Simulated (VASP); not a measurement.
Here is a VASP 6.6.1 calculation.

POSCAR

```
KI
1.0
    0.0000000000      3.5445661589      3.5445661589
    3.5445661589      0.0000000000      3.5445661589
    3.5445661589      3.5445661589      0.0000000000
K I
1 1
Direct
    0.0000000000      0.0000000000      0.0000000000
    0.5000000000      0.5000000000      0.5000000000
```

INCAR.step1

```
SYSTEM = KI
PREC = Accurate ; ENCUT = 400
EDIFF = 1E-5 ; ISMEAR = 0
SIGMA = 0.01 ; LREAL = .FALSE.
LASPH = .TRUE. ; NELM = 200
ALGO = Normal ; ISIF = 2
LWAVE = .TRUE. ; LCHARG = .FALSE.
MAGMOM = 0 0 0 0 0 0 ; LORBIT = 11
LSORBIT = .TRUE. ; GGA_COMPAT = .FALSE.
LORBMOM = .TRUE. ; NBANDS = 28
GGA = PE
```

The input INCAR.step2:

```
SYSTEM = KI
PREC = Accurate ; ENCUT = 400
EDIFF = 1E-6 ; ISMEAR = 0
SIGMA = 0.01 ; LREAL = .FALSE.
LASPH = .TRUE. ; NELM = 200
ALGO = Normal ; ISIF = 2
LWAVE = .FALSE. ; LCHARG = .FALSE.
MAGMOM = 0 0 0 0 0 0 ; LORBIT = 11
LSORBIT = .TRUE. ; GGA_COMPAT = .FALSE.
LORBMOM = .TRUE. ; GGA = PE
LHFCALC = .TRUE. ; HFSCREEN = 0.2079
PRECFOCK = Normal ; NBANDS = 28
ISTART = 1
```

KPOINTS

```
Automatic mesh
0
G
  4 4 4
  0 0 0
```

Potentials or basis: VASP PAW PBE potentials, release 64 (K_sv, I).

Command:

```console
$ cat potpaw_PBE.64/K_sv/POTCAR potpaw_PBE.64/I/POTCAR > POTCAR
$ cp INCAR.step1 INCAR
$ mpirun -np 1 vasp_ncl > vasp.out
$ cp INCAR.step2 INCAR
$ mpirun -np 1 vasp_ncl > vasp.out
```

Q: Estimate the pressure.

A: 0.3 GPa.

Q: Estimate the net moment.

A: 0.00 μB per cell.

Moments on the atoms (μB; x, y, z):
```
K   0.00 0.00 0.00
I   0.00 0.00 0.00
```

Caveat: the k points lie up to 0.38 Å⁻¹ apart; the PAW data sets were made with another functional, which shifts forces and pressure a little.

A run of the HSE06 single point with spin-orbit coupling behind this (2 atoms in its input) took 49 min (wall time) on one MPI rank of Intel Xeon Platinum 8259CL (Skylake/Cascade Lake). The host was shared, so the time is rough.
